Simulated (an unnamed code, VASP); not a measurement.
# PtS2: VASP beside the unnamed code

```
CELL_PARAMETERS angstrom
3.53800 0.00000 0.00000
-1.76900 3.09464 0.00000
0.00000 0.00000 29.68496
ATOMIC_POSITIONS crystal
Pt 0.00000 0.00000 0.30318
S 0.33234 0.66468 0.34462
S 0.66766 0.33532 0.26174
```

Change from the starting cell: uniaxial_y strain +1.0%.

Alike in both runs: task single point; functional PBE; k mesh 12 × 12 × 1; occupations fermi-dirac, width 0.02 eV; no spin polarisation.

|  | VASP | unnamed code |
| --- | --- | --- |
| version | VASP 6.6.1 | unnamed code |
| potentials or method | VASP PAW PBE potentials, release 64 (Pt, S) | plane waves, PAW |
| plane-wave cutoff (eV) | 520 | 420 |
| valence electrons in the cell | 22 | 30 |

|  | VASP | unnamed code | unnamed code less VASP |
| --- | --- | --- | --- |
| gap on the k mesh at the Fermi level (eV) | 1.78 | 1.78 | -0.006 |
| rms of the force components (eV/Å) | 0.037 | 0.055 | +0.0181 |

Atom by atom the forces differ by 0.018 eV/Å (rms over components). VASP's potentials hold 22 valence electrons a cell and the unnamed code's 30, so a difference there can come from the potentials and not from the codes.

Spin-orbit coupling is off throughout.

Time and hardware:

- unnamed code: 7.8 s of wall time on 2 threads of an AMD EPYC 7R13 (Zen 3), started by `dft run input.yaml --threads 2 --pin off --max-ram 20275MiB --backend cpu --events-out ev --progress --plain --runs-dir out`.

Each run was timed once on a host shared with other jobs, which can slow it. A time includes anything else that the run computed. The unnamed code was a development build. These times show the scale of the cost.
